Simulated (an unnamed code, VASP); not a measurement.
## Two plane-wave programs on HfMg3

```xyz
4
Lattice="4.3709 0.0086 -0.0049 0.0086 4.3368 0.0573 -0.0049 0.0573 4.5092" Properties=species:S:1:pos:R:3 pbc="T T T"
Hf   -0.0069    0.0032    0.0065
Mg    0.0396    2.1396    2.2757
Mg    2.2009    2.1936    0.0604
Mg    2.1410    0.0662    2.2190
```

Change from the starting cell: all atoms moved at random (sigma 0.03 Å), cell strained at random (1 %).

Alike in both runs: task single point; functional PBE; k mesh 8 × 8 × 8; occupations gaussian, width 0.05 eV; no spin polarisation.

|  | VASP | unnamed code |
| --- | --- | --- |
| version | VASP 6.6.1 | unnamed code |
| potentials or method | VASP PAW PBE potentials, release 64 (Hf_pv, Mg), cutoff 520 eV | scalar-relativistic, plane waves, PAW |
| valence electrons in the cell | 16 | 56 |

```csv
,VASP,unnamed code,unnamed code less VASP
gap on the k mesh at the Fermi level (eV),none,none,-
pressure (GPa),1.3,1.4,+0.11
"traceless stress, the component that is largest in VASP (GPa)",-1.42,-1.42,+0.004
rms of the force components (eV/Å),0.182,0.181,-0.0003
```

Atom by atom the forces differ by 0.000 eV/Å (rms over components). A gap of «none» marks a metal or a gap that the smearing closes. VASP's potentials hold 16 valence electrons a cell and the unnamed code's 56, so a difference there can come from the potentials and not from the codes.

Neither program's run includes spin-orbit coupling.

Cost of the runs:

- unnamed code: 26 s of wall time on 2 threads of an Arm Neoverse V2, started by `dft run input.yaml --threads 2 --pin off --max-ram 2662MiB --backend cpu --events-out ev --progress --plain --runs-dir out`.

Each time is that of a single run on a shared host, so it is rough. A run may also have computed things that aren't shown. The unnamed code was a development build. These times show the scale of the cost.
